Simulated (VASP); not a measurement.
# TePt (Pm-3m) in VASP: a series of runs

Aim: see how the results for TePt move with the level of theory and the settings. Levels: PBE+U, PBE. Tasks: single point, electric field gradients.

Program: VASP 6.6.1. These are calculated values, not measurements. Logs are shortened: lines on timing, memory, paths and dates and some standing lists are left out, and cuts for length are marked.

### Step 1. The cell of the first run

The structure is cubic, space group Pm-3m (No. 221). The conventional cell has a = 3.559 Å, b = 3.559 Å, c = 3.559 Å, α = 90.00°, β = 90.00°, γ = 90.00°. Within 4.1 Å of Pt (site symmetry m-3m) lie 8 Te at 3.08 Å and 6 Pt at 3.56 Å. Te (site symmetry m-3m) has 8 Pt at 3.08 Å and 6 Te at 3.56 Å within 4.1 Å.

### Step 2. Single point, PBE+U, collinear spin, ferromagnetic start

INCAR

```
SYSTEM = TePt
  PREC = Accurate
  ENCUT = 520
  EDIFF = 1E-6
  ISMEAR = 0
  SIGMA = 0.05
  LREAL = .FALSE.
  LASPH = .TRUE.
  NELM = 150
  ALGO = Normal
  ISIF = 2
  LWAVE = .FALSE.
  LCHARG = .FALSE.
  ISPIN = 2
  MAGMOM = 1 0
  LORBIT = 11
  NUPDOWN = 1.0
  LMAXMIX = 4
  LDAU = .TRUE.
  LDAUTYPE = 2
  LDAUL = 2 -1
  LDAUU = 8 0
  LDAUJ = 0 0
  LDAUPRINT = 1
  GGA = PE
  NBANDS = 19
```

KPOINTS

```
regular mesh
0
G
  5 5 5
  0 0 0
```

POSCAR

```
TePt
1.0
    3.5591902800      0.0000000000      0.0000000000
    0.0000000000      3.5591902800      0.0000000000
    0.0000000000      0.0000000000      3.5591902800
Pt Te
1 1
Direct
    0.0000000000      0.0000000000      0.0000000000
    0.5000000000      0.5000000000      0.5000000000
```

Potentials or basis: VASP PAW PBE potentials, release 64 (Pt, Te).

Run with:

```sh
cat potpaw_PBE.64/Pt/POTCAR potpaw_PBE.64/Te/POTCAR > POTCAR
mpirun -np 1 vasp_std > vasp.out
```

OUTCAR:

```text
SYSTEM = TePt
   PREC = Accurate
   ENCUT = 520
   EDIFF = 1E-6
   ISMEAR = 0
   LREAL = .FALSE.
   LASPH = .TRUE.
   NELM = 150
   ISIF = 2
   ISPIN = 2
   LORBIT = 11
   NUPDOWN = 1.0
   GGA = PE

 ion  position               nearest neighbor table
   1  0.000  0.000  0.000-   2 3.08   2 3.08   2 3.08   2 3.08   2 3.08   2 3.08   2 3.08   2 3.08

   2  0.500  0.500  0.500-   1 3.08   1 3.08   1 3.08   1 3.08   1 3.08   1 3.08   1 3.08   1 3.08

  LATTYP: Found a simple cubic cell.
 ALAT       =     3.5591902800

  Lattice vectors:

 A1 = (   3.5591902800,   0.0000000000,   0.0000000000)
 A2 = (   0.0000000000,   3.5591902800,   0.0000000000)
 A3 = (   0.0000000000,   0.0000000000,   3.5591902800)

Analysis of symmetry for initial positions (statically):
=====================================================================
 Subroutine PRICEL returns:
 Original cell was already a primitive cell.

 Routine SETGRP: Setting up the symmetry group for a
 simple cubic supercell.

 Subroutine GETGRP returns: Found 48 space group operations
 (whereof 48 operations were pure point group operations)
 out of a pool of 48 trial point group operations.

The static configuration has the point symmetry O_h .

Analysis of symmetry for dynamics (positions and initial velocities):
=====================================================================
 Subroutine PRICEL returns:
 Original cell was already a primitive cell.

 Routine SETGRP: Setting up the symmetry group for a
 simple cubic supercell.

 Subroutine GETGRP returns: Found 48 space group operations
 (whereof 48 operations were pure point group operations)
 out of a pool of 48 trial point group operations.

The dynamic configuration has the point symmetry O_h .

Analysis of structural, dynamic, and magnetic symmetry:
=====================================================================
 Subroutine PRICEL returns:
 Original cell was already a primitive cell.

 Routine SETGRP: Setting up the symmetry group for a
 simple cubic supercell.

 Subroutine GETGRP returns: Found 48 space group operations
 (whereof 48 operations were pure point group operations)
[... 157 lines left out ...]
  o =  0.9645  v =  0.0000  0.9421  0.0000  0.3352  0.0000  0.0000  0.0000  0.0000  0.0000  0.0000      0.0000  0.0000  0.0000  0.0000  0.0000  0.0000  0.0000  0.0000  0.0000  0.0000
  o =  0.9645  v =  0.0000  0.3352  0.0000 -0.9421 -0.0000  0.0000  0.0000  0.0000  0.0000  0.0000      0.0000  0.0000  0.0000  0.0000  0.0000  0.0000  0.0000  0.0000  0.0000  0.0000
  o =  0.9645  v =  1.0000  0.0000  0.0000  0.0000  0.0000  0.0000  0.0000  0.0000  0.0000  0.0000      0.0000  0.0000  0.0000  0.0000  0.0000  0.0000  0.0000  0.0000  0.0000  0.0000
  o =  0.9646  v =  0.0000  0.0000 -0.9981 -0.0000  0.0609  0.0000  0.0000  0.0000  0.0000  0.0000      0.0000  0.0000  0.0000  0.0000  0.0000  0.0000  0.0000  0.0000  0.0000  0.0000
  o =  0.9646  v =  0.0000 -0.0000  0.0609 -0.0000  0.9981  0.0000  0.0000  0.0000  0.0000  0.0000      0.0000  0.0000  0.0000  0.0000  0.0000  0.0000  0.0000  0.0000  0.0000  0.0000

 number of electron      16.0000000 magnetization       1.0000000

 Free energy of the ion-electron system (eV)
  ---------------------------------------------------
  ext. energy  EPLUGINS =         0.00000000
  ---------------------------------------------------
  free energy    TOTEN  =        -3.74980525 eV

  energy without entropy =       -3.74596312  energy(sigma->0) =       -3.74788419

 E-fermi :   6.9737     XC(G=0): -11.0469

 val. band max:        8.3982922706   @ k =   0.4000   0.2000   0.2000
 cond. band min:       7.6368781067   @ k =   0.0000   0.0000   0.0000
 fundamental gap:     -0.7614141640
 Fermi energy:         8.4423667868

 spin component 1

 k-point     1 :       0.0000    0.0000    0.0000
  band No.  band energies     occupation
      1      -5.2627      1.00000
      2       2.9224      1.00000
      3       2.9224      1.00000
      4       4.0587      1.00000
      5       4.0587      1.00000
      6       4.0587      1.00000
[... 196 lines left out ...]
      5       4.5512      1.00000
      6       4.5512      1.00000
[... 11 lines left out ...]
     18      26.7161      0.00000
     19      27.3600      0.00000
 Fermi energy:         6.9736560580

 spin component 2

 k-point     1 :       0.0000    0.0000    0.0000
  band No.  band energies     occupation
      1      -4.8699      1.00000
      2       3.2123      1.00000
      3       3.2124      1.00000
      4       5.4354      1.00000
      5       5.4354      1.00000
      6       5.4354      1.00000
[... 197 lines left out ...]
      6       4.8773      1.00000
[... 11 lines left out ...]
     18      26.9647      0.00000
     19      27.7298      0.00000

------------------------ aborting loop because EDIFF is reached ----------------------------------------

  FORCE on cell =-STRESS in cart. coord.  units (eV):
  Direction    XX          YY          ZZ          XY          YZ          ZX
  --------------------------------------------------------------------------------------
  -------------------------------------------------------------------------------------
  Total       -2.8542304     -2.8542304     -2.8542304      0.0000000      0.0000000      0.0000000
  in kB     -101.4252265   -101.4252265   -101.4252265      0.0000000      0.0000000      0.0000000
  external PRESSURE =    -101.4252265 kB  Pullay stress =       0.0000000 kB

 VOLUME and BASIS-vectors are now :
 -----------------------------------------------------------------------------
  energy-cutoff  :      520.00
  volume of cell :       45.09
      direct lattice vectors                 reciprocal lattice vectors
     3.559190280  0.000000000  0.000000000     0.280962781  0.000000000  0.000000000
     0.000000000  3.559190280  0.000000000     0.000000000  0.280962781  0.000000000
     0.000000000  0.000000000  3.559190280     0.000000000  0.000000000  0.280962781

 POSITION                                       TOTAL-FORCE (eV/Angst)
 -----------------------------------------------------------------------------------
      0.00000      0.00000      0.00000         0.000000      0.000000      0.000000
      1.77960      1.77960      1.77960         0.000000      0.000000      0.000000
 -----------------------------------------------------------------------------------
    total drift:                               -0.000000      0.000000     -0.000000

  FREE ENERGIE OF THE ION-ELECTRON SYSTEM (eV)
  ---------------------------------------------------
  free  energy   TOTEN  =        -3.7498052512 eV

  energy  without entropy=       -3.7459631208  energy(sigma->0) =       -3.74788419

 total charge

# of ion       s       p       d       tot
------------------------------------------
    1        0.374   0.222   9.122   9.718
    2        1.444   1.663   0.054   3.160
--------------------------------------------------
tot          1.818   1.884   9.175  12.878

 magnetization (x)

# of ion       s       p       d       tot
------------------------------------------
    1       -0.003   0.026   0.441   0.464
    2        0.023   0.345   0.004   0.372
--------------------------------------------------
tot          0.020   0.371   0.445   0.836
```

It took 24 s on 1 thread of Intel Xeon Platinum 8488C (Sapphire Rapids), shared host; peak memory 0.17 GiB.

Results:

| Property | Result |
| --- | --- |
| Free energy | -3.7498 eV |
| Pressure | -10.1 GPa |
| Net moment | 1.00 μB per cell |
| Site moments | Pt +0.46; Te +0.37 μB |
| Valence electrons inside the program's atomic spheres | Pt 9.72; Te 3.16 |

Eigenvalues of the final occupation matrices:
```csv
site,spin,trace,eigenvalues
site 1 d,1,4.82,0.96 0.96 0.96 0.96 0.96
site 1 d,2,4.38,0.83 0.83 0.83 0.95 0.95
```

Caveat: spin-orbit coupling is left out, which moves the levels of the heavy elements; the total moment is fixed, so each spin has its own Fermi level; the U is typed as a test and isn't derived for this compound. The state reached can hang on the start; a lower one may exist.

### Step 3. Electric field gradients, PBE

INCAR

```
PREC = Accurate
ENCUT = 400
EDIFF = 1E-8
ISMEAR = -1
SIGMA = 0.05
LREAL = F
LASPH = T
NELM = 120
ALGO = Normal
ISIF = 2
LWAVE = F
LCHARG = F
GGA = PE
LEFG = T
NBANDS = 15
GGA_COMPAT = F
```

KPOINTS

```
Automatic mesh
0
Gamma
  8 8 8
```

POSCAR is that of step 2.

Potentials or basis: VASP PAW PBE potentials, release 64 (Pt, Te).

Run with:

```sh
cat potpaw_PBE.64/Pt/POTCAR potpaw_PBE.64/Te/POTCAR > POTCAR
mpirun -np 1 vasp_std > vasp.out
```

OUTCAR:

```text
PREC = Accurate
   ENCUT = 400
   EDIFF = 1E-8
   ISMEAR = -1
   LREAL = F
   LASPH = T
   NELM = 120
   ISIF = 2
   GGA = PE

 ion  position               nearest neighbor table
   1  0.000  0.000  0.000-   2 3.08   2 3.08   2 3.08   2 3.08   2 3.08   2 3.08   2 3.08   2 3.08

   2  0.500  0.500  0.500-   1 3.08   1 3.08   1 3.08   1 3.08   1 3.08   1 3.08   1 3.08   1 3.08

  LATTYP: Found a simple cubic cell.
 ALAT       =     3.5591902800

  Lattice vectors:

 A1 = (   3.5591902800,   0.0000000000,   0.0000000000)
 A2 = (   0.0000000000,   3.5591902800,   0.0000000000)
 A3 = (   0.0000000000,   0.0000000000,   3.5591902800)

Analysis of symmetry for initial positions (statically):
=====================================================================
 Subroutine PRICEL returns:
 Original cell was already a primitive cell.

 Routine SETGRP: Setting up the symmetry group for a
 simple cubic supercell.

 Subroutine GETGRP returns: Found 48 space group operations
 (whereof 48 operations were pure point group operations)
 out of a pool of 48 trial point group operations.

The static configuration has the point symmetry O_h .

Analysis of symmetry for dynamics (positions and initial velocities):
=====================================================================
 Subroutine PRICEL returns:
 Original cell was already a primitive cell.

 Routine SETGRP: Setting up the symmetry group for a
 simple cubic supercell.

 Subroutine GETGRP returns: Found 48 space group operations
 (whereof 48 operations were pure point group operations)
 out of a pool of 48 trial point group operations.

The dynamic configuration has the point symmetry O_h .

 Subroutine INISYM returns: Found 48 space group operations
 (whereof 48 operations are pure point group operations),
 and found     1 'primitive' translations

----------------------------------------------------------------------------------------

                                     Primitive cell

  volume of cell :      45.0872

  direct lattice vectors                    reciprocal lattice vectors
     3.559190280  0.000000000  0.000000000     0.280962781  0.000000000  0.000000000
     0.000000000  3.559190280  0.000000000     0.000000000  0.280962781  0.000000000
     0.000000000  0.000000000  3.559190280     0.000000000  0.000000000  0.280962781

  length of vectors
     3.559190280  3.559190280  3.559190280     0.280962781  0.280962781  0.280962781

  position of ions in fractional coordinates (direct lattice)
     0.000000000  0.000000000  0.000000000
     0.500000000  0.500000000  0.500000000

  ion indices of the primitive-cell ions
   primitive index   ion index
                 1           1
                 2           2

----------------------------------------------------------------------------------------

 KPOINTS: Automatic mesh

Automatic generation of k-mesh.
 Grid dimensions read from file:
 generate k-points for:    8    8    8

 Generating k-lattice:

  Cartesian coordinates                     Fractional coordinates (reciprocal lattice)
     0.035120348  0.000000000  0.000000000     0.125000000  0.000000000  0.000000000
     0.000000000  0.035120348  0.000000000     0.000000000  0.125000000  0.000000000
[... 75 lines left out ...]
   IALGO  =     38    algorithm
   IMIX   =      4    mixing-type and parameters
     AMIX     =   0.40;   BMIX     =  1.00
     AMIX_MAG =   1.60;   BMIX_MAG =  1.00
  volume/ion in A,a.u.               =      22.54       152.13
  Fermi-wavevector in a.u.,A,eV,Ry     =   1.159036  2.190261 18.277585  1.343365
  Thomas-Fermi vector in A             =   2.295633
   LORBIT       =      0    0 simple, 1 ext, 2 COOP (PROOUT), +10 PAW based schemes
   GGA     = PE    functional components
   LHFCALC =     F    Hartree Fock is set to
   AEXX    =    0.0000 exact exchange contribution
   IVDW    =     0    specifies the selected vdW correction
   LEPSILON=     F    determine dielectric tensor
   LRPA    =     F    only Hartree local field effects (RPA)
 non-spin polarized calculation
  energy-cutoff  :      400.00
  volume of cell :       45.09
 maximum number of plane-waves:       840
 NGX is ok and might be reduce to    24
   NGX = 11   NGY = 11   NGZ = 11

 number of electron      16.0000009 magnetization

 Free energy of the ion-electron system (eV)
  ---------------------------------------------------
  ext. energy  EPLUGINS =         0.00000000
  ---------------------------------------------------
  free energy    TOTEN  =        -8.76358143 eV

  energy without entropy =       -8.75634382  energy(sigma->0) =       -8.75996263

 E-fermi :   8.8855     XC(G=0): -11.1732

 val. band max:        8.7908349811   @ k =   0.0000   0.0000   0.0000
 cond. band min:       8.9083971435   @ k =   0.5000   0.3750   0.0000
 fundamental gap:      0.1175621624
 Fermi energy:         8.8855168318

 k-point     1 :       0.0000    0.0000    0.0000
  band No.  band energies     occupation
      1      -4.8066      2.00000
      2       5.2408      2.00000
      3       5.2408      2.00000
      4       6.6976      2.00000
      5       6.6976      2.00000
      6       6.6976      2.00000
      7       7.6699      2.00000
      8       7.6699      2.00000
      9       7.6699      2.00000
     10       8.7908      1.73834
     11      15.5205      0.00000
     12      15.5205      0.00000
     13      21.3443      0.00000
     14      21.3443      0.00000
[... 401 lines left out ...]
      2       3.1156      2.00000
      3       3.8881      2.00000
      4       5.5874      2.00000
      5       6.2642      2.00000
      6       6.4068      2.00000
      7       6.5787      2.00000
      8       7.4313      2.00000
      9       9.0484      0.07406
     10       9.7592      0.00000
     11      15.2109      0.00000
     12      15.5028      0.00000
     13      18.4030      0.00000
     14      18.4102      0.00000
     15      21.8347      0.00000

 [... further k-points ...]
[... 5 lines left out ...]
  --------------------------------------------------------------------------------------
  -------------------------------------------------------------------------------------
  Total       -2.7978521     -2.7978521     -2.7978521     -0.0000000      0.0000000      0.0000000
  in kB      -99.4218213    -99.4218213    -99.4218213     -0.0000000      0.0000000      0.0000000
  external PRESSURE =     -99.4218213 kB  Pullay stress =       0.0000000 kB

 VOLUME and BASIS-vectors are now :
 -----------------------------------------------------------------------------
  energy-cutoff  :      400.00
  volume of cell :       45.09
      direct lattice vectors                 reciprocal lattice vectors
     3.559190280  0.000000000  0.000000000     0.280962781  0.000000000  0.000000000
     0.000000000  3.559190280  0.000000000     0.000000000  0.280962781  0.000000000
     0.000000000  0.000000000  3.559190280     0.000000000  0.000000000  0.280962781

 POSITION                                       TOTAL-FORCE (eV/Angst)
 -----------------------------------------------------------------------------------
      0.00000      0.00000      0.00000         0.000000      0.000000      0.000000
      1.77960      1.77960      1.77960         0.000000      0.000000      0.000000
 -----------------------------------------------------------------------------------
    total drift:                               -0.000000      0.000000      0.000000

  FREE ENERGIE OF THE ION-ELECTRON SYSTEM (eV)
  ---------------------------------------------------
  free  energy   TOTEN  =        -8.7635814330 eV

  energy  without entropy=       -8.7563438216  energy(sigma->0) =       -8.75996263

 Electric field gradients (V/A^2)
---------------------------------------------------------------------
 ion       V_xx      V_yy      V_zz      V_xy      V_xz      V_yz
---------------------------------------------------------------------
   1      -0.000     0.000     0.000     0.000     0.000     0.000
   2      -0.000    -0.000    -0.000    -0.000     0.000     0.000
---------------------------------------------------------------------

 Electric field gradients after diagonalization (V/A^2)
 (convention: |V_zz| > |V_xx| > |V_yy|)
----------------------------------------------------------------------
 ion       V_xx      V_yy      V_zz     asymmetry (V_yy - V_xx)/ V_zz
----------------------------------------------------------------------
   1       0.000    -0.000     0.000      -0.212
   2      -0.000    -0.000    -0.000      -0.007
----------------------------------------------------------------------

           NMR quadrupolar parameters

 Cq : quadrupolar parameter    Cq=e*Q*V_zz/h
 eta: asymmetry parameters     (V_yy - V_xx)/ V_zz
 Q  : nuclear electric quadrupole moment in mb (millibarn)
----------------------------------------------------------------------
 ion       Cq(MHz)       eta       Q (mb)
----------------------------------------------------------------------
   1       0.000      -0.212       1.000
   2      -0.000      -0.007       1.000
----------------------------------------------------------------------
```

OSZICAR:

```text
N       E                     dE             d eps       ncg     rms          rms(c)
DAV:   1     0.543510526566E+02    0.54351E+02   -0.58030E+03  1098   0.735E+02
DAV:   2    -0.717272917117E+01   -0.61524E+02   -0.55735E+02  1323   0.157E+02
DAV:   3    -0.887978743200E+01   -0.17071E+01   -0.16963E+01  1260   0.258E+01
DAV:   4    -0.889401333018E+01   -0.14226E-01   -0.14225E-01  1330   0.277E+00
DAV:   5    -0.889423268519E+01   -0.21936E-03   -0.21935E-03  1337   0.337E-01    0.122E+01
DAV:   6    -0.878945366751E+01    0.10478E+00   -0.20515E-01  1141   0.376E+00    0.749E+00
DAV:   7    -0.877321167751E+01    0.16242E-01   -0.63004E-02  1113   0.192E+00    0.262E+00
DAV:   8    -0.876491194814E+01    0.82997E-02   -0.42891E-02  1155   0.181E+00    0.102E+00
DAV:   9    -0.876362319120E+01    0.12888E-02   -0.36507E-03  1155   0.432E-01    0.758E-01
DAV:  10    -0.876358021703E+01    0.42974E-04   -0.17439E-04  1260   0.109E-01    0.458E-02
DAV:  11    -0.876358103744E+01   -0.82041E-06   -0.37384E-06  1338   0.137E-02    0.252E-02
DAV:  12    -0.876358131488E+01   -0.27744E-06   -0.51807E-07  1302   0.613E-03    0.660E-03
DAV:  13    -0.876358146915E+01   -0.15428E-06   -0.13423E-08  1030   0.975E-04    0.344E-03
DAV:  14    -0.876358143532E+01    0.33838E-07   -0.18046E-09   777   0.354E-04    0.184E-04
DAV:  15    -0.876358143304E+01    0.22724E-08   -0.17783E-10   672   0.103E-04
   1 F= -.87635814E+01 E0= -.87599626E+01  d E =-.723761E-02
```

stdout:

```text
POSCAR found type information on POSCAR PtTe
 POSCAR found :  2 types and       2 ions
 scaLAPACK will be used
 LDA part: xc-table for (Slater+PW92), standard interpolation
 POSCAR, INCAR and KPOINTS ok, starting setup
 FFT: planning ... GRIDC
 FFT: planning ... GRID_SOFT
 FFT: planning ... GRID
 WAVECAR not read
 entering main loop
ion   1

ion   2
```

Run time: 10 s. Hardware: 1 thread of AMD EPYC 7R13 (Zen 3), shared host; peak memory 0.12 GiB.

Results:

```
Free energy            : -8.7636 eV
Pressure               : -9.9 GPa
Band gap on the k mesh : zero (band 8 reaches 10.84 eV, above the bottom of band 9 at 7.67 eV)
```

Caveat: without QUAD_EFG the Cq values of the log hold for a quadrupole moment of 1 mb, not for the nuclei; spin-orbit coupling is left out, which moves the levels of the heavy elements.
